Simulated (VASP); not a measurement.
Runs of VASP 6.6.1 on Ni. The structure is that of space group P6_3/mmc (No. 194), or close to it. The cells are those of the table. This isn't the form of Ni at room conditions, which is fcc.

```csv
spin,cell,k mesh,gap on the mesh (eV),pressure (GPa),moment (μB)
"collinear, ferromagnetic start","a = 2.345, b = 2.345, c = 7.683 Å, angles 90.0, 90.0, 120.0°, 4 atoms",17 × 17 × 5,none,39.5,2.28
"collinear, ferromagnetic start","a = 2.510, b = 2.510, c = 8.226 Å, angles 90.0, 90.0, 120.0°, 4 atoms",17 × 17 × 5,none,-14.3,2.57
"collinear, antiferromagnetic start","a = 2.447, b = 2.447, c = 8.018 Å, angles 90.0, 90.0, 120.0°, 4 atoms",14 × 14 × 4,none,-0.9,(b)
"collinear, ferromagnetic start","a = 2.380, b = 2.380, c = 7.798 Å, angles 90.0, 90.0, 120.0°, 4 atoms",17 × 17 × 5,none,23.1,2.36
"collinear, ferromagnetic start","a = 2.479, b = 2.479, c = 8.123 Å, angles 90.0, 90.0, 120.0°, 4 atoms",17 × 17 × 5,none,(a),2.53
```

Alike in all rows: task single point; level PBEsol; potentials or basis VASP PAW PBE potentials, release 64 (Ni); cutoff (eV) 520; smearing fermi-dirac 0.05 eV.

**Question.** Fill in the values left out.

**Answer.** (a) -7.9; (b) 0.01.

Caveats: the PAW data sets were made with another functional, which shifts forces and pressure a little; the cell stands under pressure (at least some runs); the cell stands under tension (at least some runs).

A gap of «none» marks levels without a gap at the run's occupations.

Run times: 5 timed runs behind this (PBEsol single point; inputs of 4 atoms) needed 2 to 3.6 min of wall time each (median 2.2 min), on one MPI rank of Intel Xeon 6975P-C (Granite Rapids). Launch command: `mpirun -np 1 vasp_std > vasp.out`. The hosts were shared with other jobs, which can slow a run.
